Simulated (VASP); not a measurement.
A run of VASP 6.6.1:

File INCAR:

```
SYSTEM = Ta2N
  ALGO = Normal
  EDIFF = 1E-6
  ENCUT = 520
  GGA = PS
  ISIF = 2
  ISMEAR = 0
  LASPH = .TRUE.
  LCHARG = .FALSE.
  LREAL = .FALSE.
  LWAVE = .FALSE.
  NBANDS = 20
  NELM = 60
  PREC = Accurate
  SIGMA = 0.15
```

File KPOINTS:

```
k-points
0
G
  18 18 10
  0 0 0
```

Contents of POSCAR:

```
Ta2N
1.0
    3.0986257813      0.0000000000      0.0000000000
   -1.5493128906      2.6834886434      0.0000000000
    0.0000000000      0.0000000000      4.8558488094
Ta N
2 1
Direct
    0.6666666667      0.3333333333      0.7463700642
    0.3333333333      0.6666666667      0.2536299358
    0.0000000000      0.0000000000      0.0000000000
```

Potentials or basis: VASP PAW PBE potentials, release 64 (Ta_pv, N).

Launch:

```bash
$ cat potpaw_PBE.64/Ta_pv/POTCAR potpaw_PBE.64/N/POTCAR > POTCAR
$ mpirun -np 1 vasp_std > vasp.out
```

Hardware: 1 thread of AMD EPYC 9R45 96-Core Processor (Zen 5), with other jobs on the host.

Question: How long does it take, and how much memory?

Answer: Run time: 2.2 min on 1 thread of AMD EPYC 9R45 96-Core Processor (Zen 5) (shared host), peak memory 0.31 GiB. Counts: scf iterations 14, k points 330.
